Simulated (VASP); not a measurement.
# Cd (P6_3/mmc) in VASP: single point with PBE

Aim: the single point of Cd with PBE.

Everything below comes from runs of VASP 6.6.1. Logs are shortened: lines on timing, memory, paths and dates and some standing lists are left out, and cuts for length are marked.

## Step 1: The cell of the first run

It takes space group P6_3/mmc (No. 194, hexagonal). Conventional cell: a = 3.028 Å, b = 3.028 Å, c = 11.595 Å, α = 90.00°, β = 90.00°, γ = 120.00°. Within 4.0 Å of Cd (site symmetry -3m) lie 12 Cd at 3.03 to 3.39 Å. Within 4.0 Å of Cd (site symmetry -6m2) lie 12 Cd at 3.03 to 3.39 Å.

## Step 2: Single point, PBE

INCAR reads:

```
PREC = Accurate
ENCUT = 520
EDIFF = 1E-6
ISMEAR = 0
SIGMA = 0.1
LREAL = False
LASPH = True
NELM = 100
ALGO = Fast
ISIF = 2
LWAVE = False
LCHARG = True
GGA = PE
LELF = True
LVHAR = True
NBANDS = 32
```

KPOINTS reads:

```
Automatic mesh
0
Gamma
  18 18 4
```

POSCAR reads:

```
Cd
1.0
    3.0278178321      0.0000000000      0.0000000000
   -1.5139089161      2.6221671606      0.0000000000
    0.0000000000      0.0000000000     11.5947175256
Cd
4
Direct
    0.0000000000      0.0000000000      0.0000000000
    0.3333333333      0.6666666667      0.2500000000
    0.0000000000      0.0000000000      0.5000000000
    0.6666666667      0.3333333333      0.7500000000
```

Potentials or basis: VASP PAW PBE potentials, release 64 (Cd).

Run with:

```bash
$ cat potpaw_PBE.64/Cd/POTCAR > POTCAR
$ mpirun -np 1 vasp_std > vasp.out
```

OUTCAR:

```text
PREC = Accurate
   ENCUT = 520
   EDIFF = 1E-6
   ISMEAR = 0
   LREAL = False
   LASPH = True
   NELM = 100
   ISIF = 2
   GGA = PE

 ion  position               nearest neighbor table
   1  0.000  0.000  0.000-   2 3.39   4 3.39   2 3.39   4 3.39   4 3.39   2 3.39
   2  0.333  0.667  0.250-   1 3.39   3 3.39   1 3.39   3 3.39   1 3.39   3 3.39
   3  0.000  0.000  0.500-   2 3.39   4 3.39   2 3.39   4 3.39   4 3.39   2 3.39
   4  0.667  0.333  0.750-   1 3.39   3 3.39   1 3.39   3 3.39   1 3.39   3 3.39

  LATTYP: Found a hexagonal cell.
 ALAT       =     3.0278178321
 C/A-ratio  =     3.8293973312

  Lattice vectors:

 A1 = (   3.0278178321,   0.0000000000,   0.0000000000)
 A2 = (  -1.5139089161,   2.6221671606,   0.0000000000)
 A3 = (   0.0000000000,   0.0000000000,  11.5947175256)

Analysis of symmetry for initial positions (statically):
=====================================================================
 Subroutine PRICEL returns:
 Original cell was already a primitive cell.

 Routine SETGRP: Setting up the symmetry group for a
 hexagonal supercell.

 Subroutine GETGRP returns: Found 24 space group operations
 (whereof 12 operations were pure point group operations)
 out of a pool of 24 trial point group operations.

The static configuration has the point symmetry D_3d.
 The point group associated with its full space group is D_6h.

Analysis of symmetry for dynamics (positions and initial velocities):
=====================================================================
 Subroutine PRICEL returns:
 Original cell was already a primitive cell.

 Routine SETGRP: Setting up the symmetry group for a
 hexagonal supercell.

 Subroutine GETGRP returns: Found 24 space group operations
 (whereof 12 operations were pure point group operations)
 out of a pool of 24 trial point group operations.

The dynamic configuration has the point symmetry D_3d.
 The point group associated with its full space group is D_6h.

 Subroutine INISYM returns: Found 24 space group operations
 (whereof 12 operations are pure point group operations),
 and found     1 'primitive' translations

----------------------------------------------------------------------------------------

                                     Primitive cell

  volume of cell :      92.0556

  direct lattice vectors                    reciprocal lattice vectors
     3.027817832  0.000000000  0.000000000     0.330270860  0.190681970  0.000000000
    -1.513908916  2.622167161  0.000000000     0.000000000  0.381363940  0.000000000
     0.000000000  0.000000000 11.594717526     0.000000000  0.000000000  0.086246172

  length of vectors
     3.027817832  3.027817832 11.594717526     0.381363940  0.381363940  0.086246172

  position of ions in fractional coordinates (direct lattice)
     0.000000000  0.000000000  0.000000000
     0.333333333  0.666666667  0.250000000
     0.000000000  0.000000000  0.500000000
     0.666666667  0.333333333  0.750000000

  ion indices of the primitive-cell ions
   primitive index   ion index
                 1           1
                 2           2
                 3           3
                 4           4

----------------------------------------------------------------------------------------

 KPOINTS: Automatic mesh

Automatic generation of k-mesh.
 Grid dimensions read from file:
 generate k-points for:   18   18    4

 Generating k-lattice:

  Cartesian coordinates                     Fractional coordinates (reciprocal lattice)
     0.018348381  0.010593443  0.000000000     0.055555556  0.000000000  0.000000000
     0.000000000  0.021186886  0.000000000     0.000000000  0.055555556  0.000000000
     0.000000000  0.000000000  0.021561543     0.000000000  0.000000000  0.250000000

  Length of vectors
     0.021186886  0.021186886  0.021561543

  Shift w.r.t. Gamma in fractional coordinates (k-lattice)
     0.000000000  0.000000000  0.000000000

 Subroutine IBZKPT returns following result:
 ===========================================

 Found    111 irreducible k-points:

 Following reciprocal coordinates:
            Coordinates               Weight
  0.000000  0.000000  0.000000      1.000000
  0.055556  0.000000  0.000000      6.000000
  0.111111  0.000000  0.000000      6.000000
  0.166667  0.000000  0.000000      6.000000
  0.222222  0.000000  0.000000      6.000000
  0.277778 -0.000000  0.000000      6.000000
[... 16 lines left out ...]
  0.333333  0.111111  0.000000     12.000000
  0.388889  0.111111  0.000000     12.000000
 [... further k-points ...]
   k-points           NKPTS =    111   k-points in BZ     NKDIM =    111   number of bands    NBANDS=     32
   number of dos      NEDOS =    301   number of ions     NIONS =      4
   total plane-waves  NPLWV =  51840
   dimension x,y,z NGX =    24 NGY =   24 NGZ =   90
   dimension x,y,z NGXF=    48 NGYF=   48 NGZF=  180
   ions per type =               4
   NGX,Y,Z   is equivalent  to a cutoff of  13.18, 13.18, 12.90 a.u.
   NGXF,Y,Z  is equivalent  to a cutoff of  26.35, 26.35, 25.81 a.u.
 SYSTEM =  unknown system
   PREC   = accura    normal or accurate (medium, high low for compatibility)
   ISTART =      0    job   : 0-new  1-cont  2-samecut
   ICHARG =      2    charge: 1-file 2-atom 10-const
   ISPIN  =      1    spin polarized calculation?
   LNONCOLLINEAR =      F non collinear calculations
   LSORBIT =      F    spin-orbit coupling
   LASPH  =      T    aspherical Exc in radial PAW
   ENCUT  =  520.0 eV  38.22 Ry    6.18 a.u.   5.63  5.63 21.56*2*pi/ulx,y,z
   NELM   =    100;   NELMIN=  2; NELMDL= -5     # of ELM steps
   EDIFF  = 0.1E-05   stopping-criterion for ELM
   LREAL  =      F    real-space projection
   EDIFFG = 0.1E-04   stopping-criterion for IOM
   NSW    =      0    number of steps for IOM
   IBRION =     -1    ionic relax: 0-MD 1-quasi-New 2-CG
   NFREE  =      0    steps in history (QN), initial steepest desc. (CG)
   ISIF   =      2    stress and relaxation
   ISYM   =      2    0-nonsym 1-usesym 2-fastsym
   POTIM  = 0.5000    time-step for ionic-motion
   TEBEG  =    0.0;   TEEND  =   0.0 temperature during run
   PSTRESS=    0.0 pullay stress
   NELECT =      48.0000    total number of electrons
   NUPDOWN=      -1.0000    fix difference up-down
   EMIN   =  10.00;   EMAX   =-10.00  energy-range for DOS
   EFERMI =   0.00;   METHOD = LEGACY
   ISMEAR =     0;   SIGMA  =   0.10  broadening in eV -4-tet -1-fermi 0-gaus
   EFERMI_NEDOS =   21; number of points for ismear=-14 and -15
   IALGO  =     68    algorithm
   IMIX   =      4    mixing-type and parameters
     AMIX     =   0.40;   BMIX     =  1.00
     AMIX_MAG =   1.60;   BMIX_MAG =  1.00
  volume/ion in A,a.u.               =      23.01       155.31
  Fermi-wavevector in a.u.,A,eV,Ry     =   1.317665  2.490027 23.623009  1.736242
  Thomas-Fermi vector in A             =   2.447690
   LORBIT       =      0    0 simple, 1 ext, 2 COOP (PROOUT), +10 PAW based schemes
   GGA     = PE    functional components
   LHFCALC =     F    Hartree Fock is set to
   AEXX    =    0.0000 exact exchange contribution
   IVDW    =     0    specifies the selected vdW correction
   LEPSILON=     F    determine dielectric tensor
   LRPA    =     F    only Hartree local field effects (RPA)
 non-spin polarized calculation
 RMM-DIIS sequential band-by-band and
 Gauss-broadening in eV      SIGMA  =   0.10
  energy-cutoff  :      520.00
  volume of cell :       92.06
 maximum number of plane-waves:      2515
 NGX is ok and might be reduce to    24
   NGX = 11   NGY = 11   NGZ = 43

 number of electron      47.9999972 magnetization

 Free energy of the ion-electron system (eV)
  ---------------------------------------------------
  ext. energy  EPLUGINS =         0.00000000
  ---------------------------------------------------
  free energy    TOTEN  =        -2.97531867 eV

  energy without entropy =       -2.96898437  energy(sigma->0) =       -2.97215152

 E-fermi :   2.5765     XC(G=0): -10.6926

 val. band max:        2.5674119462   @ k =   0.4444   0.1111   0.0000
 cond. band min:       2.5830607748   @ k =   0.4444   0.1111   0.0000
 fundamental gap:      0.0156488287
 Fermi energy:         2.5765278880

 k-point     1 :       0.0000    0.0000    0.0000
  band No.  band energies     occupation
      1      -7.1229      2.00000
      2      -7.0206      2.00000
      3      -7.0158      2.00000
      4      -6.9150      2.00000
      5      -6.5891      2.00000
      6      -6.5891      2.00000
[... 24 lines left out ...]
     31      16.9861      0.00000
     32      17.0403      0.00000

 k-point     2 :       0.0556    0.0000    0.0000
  band No.  band energies     occupation
      1      -7.0932      2.00000
      2      -6.9917      2.00000
      3      -6.9878      2.00000
      4      -6.8889      2.00000
      5      -6.6004      2.00000
      6      -6.5894      2.00000
[... 24 lines left out ...]
     31      16.3898      0.00000
     32      16.5075      0.00000

 k-point     3 :       0.1111    0.0000    0.0000
  band No.  band energies     occupation
      1      -7.0176      2.00000
      2      -6.9209      2.00000
      3      -6.9206      2.00000
      4      -6.8278      2.00000
      5      -6.6260      2.00000
      6      -6.6152      2.00000
[... 24 lines left out ...]
     31      14.6004      0.00000
     32      15.2381      0.00000

 k-point     4 :       0.1667    0.0000    0.0000
  band No.  band energies     occupation
      1      -6.9565      2.00000
      2      -6.8688      2.00000
      3      -6.8676      2.00000
      4      -6.7709      2.00000
      5      -6.6591      2.00000
      6      -6.6254      2.00000
[... 24 lines left out ...]
     31      13.1664      0.00000
     32      14.1906      0.00000

 k-point     5 :       0.2222    0.0000    0.0000
  band No.  band energies     occupation
      1      -6.9826      2.00000
      2      -6.8943      2.00000
      3      -6.8913      2.00000
      4      -6.7988      2.00000
      5      -6.6519      2.00000
      6      -6.6314      2.00000
[... 584 lines left out ...]
     31      10.0630      0.00000
     32      11.2693      0.00000

 k-point    22 :       0.2778    0.1111    0.0000
  band No.  band energies     occupation
      1      -7.0275      2.00000
      2      -6.9389      2.00000
      3      -6.9364      2.00000
      4      -6.8771      2.00000
      5      -6.8089      2.00000
      6      -6.7217      2.00000
[... 24 lines left out ...]
     31       9.4285      0.00000
     32      10.0671      0.00000

 k-point    23 :       0.3333    0.1111    0.0000
  band No.  band energies     occupation
      1      -7.0943      2.00000
      2      -7.0029      2.00000
      3      -6.9966      2.00000
      4      -6.9458      2.00000
      5      -6.8900      2.00000
      6      -6.7784      2.00000
[... 24 lines left out ...]
     31       9.1220      0.00000
     32       9.4206      0.00000

 k-point    24 :       0.3889    0.1111    0.0000
  band No.  band energies     occupation
      1      -7.1380      2.00000
      2      -7.0459      2.00000
      3      -7.0360      2.00000
      4      -6.9914      2.00000
      5      -6.9422      2.00000
      6      -6.8160      2.00000
[... 24 lines left out ...]
     31       8.8205      0.00000
     32       9.8315      0.00000

 [... further k-points ...]
[... 5 lines left out ...]
  --------------------------------------------------------------------------------------
  -------------------------------------------------------------------------------------
  Total        0.1845182      0.1845182      0.0585414     -0.0000000      0.0000000      0.0000000
  in kB        3.2114375      3.2114375      1.0188804     -0.0000000      0.0000000      0.0000000
  external PRESSURE =       2.4805852 kB  Pullay stress =       0.0000000 kB

 VOLUME and BASIS-vectors are now :
 -----------------------------------------------------------------------------
  energy-cutoff  :      520.00
  volume of cell :       92.06
      direct lattice vectors                 reciprocal lattice vectors
     3.027817832  0.000000000  0.000000000     0.330270860  0.190681970  0.000000000
    -1.513908916  2.622167161  0.000000000     0.000000000  0.381363940  0.000000000
     0.000000000  0.000000000 11.594717526     0.000000000  0.000000000  0.086246172

 POSITION                                       TOTAL-FORCE (eV/Angst)
 -----------------------------------------------------------------------------------
      0.00000      0.00000      0.00000        -0.000000      0.000000     -0.000000
     -0.00000      1.74811      2.89868         0.000000     -0.000000      0.000000
      0.00000      0.00000      5.79736        -0.000000      0.000000     -0.000000
      1.51391      0.87406      8.69604        -0.000000      0.000000      0.000000
 -----------------------------------------------------------------------------------
    total drift:                               -0.000000      0.000000     -0.000000

  FREE ENERGIE OF THE ION-ELECTRON SYSTEM (eV)
  ---------------------------------------------------
  free  energy   TOTEN  =        -2.9753186707 eV

  energy  without entropy=       -2.9689843711  energy(sigma->0) =       -2.97215152
```

Run time: 94 s. Hardware: 1 thread of Intel Xeon 6975P-C (Granite Rapids), shared host; peak memory 0.38 GiB.

Results:

```
Free energy            : -2.9753 eV
Pressure               : 0.2 GPa
Band gap on the k mesh : zero (bands 24 and 25 overlap by 4.42 eV)
```

Stress tensor (GPa, compression positive):
```
0.32 0.00 0.00
0.00 0.32 0.00
0.00 0.00 0.10
```

Levels at points of the mesh, in eV from the Fermi level:
```tsv
k point	band 22	band 23	band 24	band 25	band 26	band 27
(0.00, 0.00, 0.00)	-7.09	-7.09	-3.26	-2.84	3.28	3.28
(0.50, 0.00, 0.00)	-1.92	-1.36	-1.26	-0.17	-0.16	1.99
(0.00, 0.00, 0.50)	-8.13	-5.40	-5.40	-0.13	-0.13	7.02
(0.50, 0.00, 0.50)	-1.94	-1.56	-1.56	0.45	0.45	1.27
```
